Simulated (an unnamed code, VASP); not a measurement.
Two plane-wave programs on NaAl2

```
CELL_PARAMETERS angstrom
6.17775 0.00000 0.00000
-3.08888 5.35009 0.00000
0.00000 0.00000 3.78696
ATOMIC_POSITIONS crystal
Na 0.66667 0.33333 0.50000
Al 0.00000 0.00000 0.00000
Al 0.33333 0.66667 0.50000
```

Alike in both runs: task relaxation of cell and atoms; functional PBE; k mesh 3 × 3 × 4; occupations gaussian, width 0.1 eV; no spin polarisation.

|  | VASP | unnamed code |
| --- | --- | --- |
| version | VASP 6.6.1 | unnamed code |
| potentials or method | VASP PAW PBE potentials, release 64 (Na_pv, Al), cutoff 500 eV | scalar-relativistic, plane waves, PAW |
| valence electrons in the cell | 13 | 15 |

|  | VASP | unnamed code | unnamed code less VASP |
| --- | --- | --- | --- |
| gap on the k mesh at the Fermi level, each at its own relaxed structure (eV) | none | none | - |
| relaxed volume (Å³/atom) | 20.44 | 20.52 | +0.074 |
| relaxed cell length with the largest relative difference (Å) | 2.782 | 2.786 | +0.0043 |

A gap of «none» marks a metal or a gap that the smearing closes. VASP's potentials hold 13 valence electrons a cell and the unnamed code's 15, so a difference there can come from the potentials and not from the codes.

The k mesh is coarse, so the values compare programs but aren't converged. Noted on VASP's run: the volume moved by over 15 %.

Run times:

- unnamed code: 13 s of wall time on 1 thread of an Arm Neoverse V2, started by `dft run input.yaml --threads 1 --pin off --max-ram 2048MiB --backend cpu --events-out ev --progress --plain --runs-dir out`.

Each run was timed once on a host shared with other jobs, which can slow it. The unnamed code's time covers its whole relaxation, of 10 steps. The unnamed code was a development build.
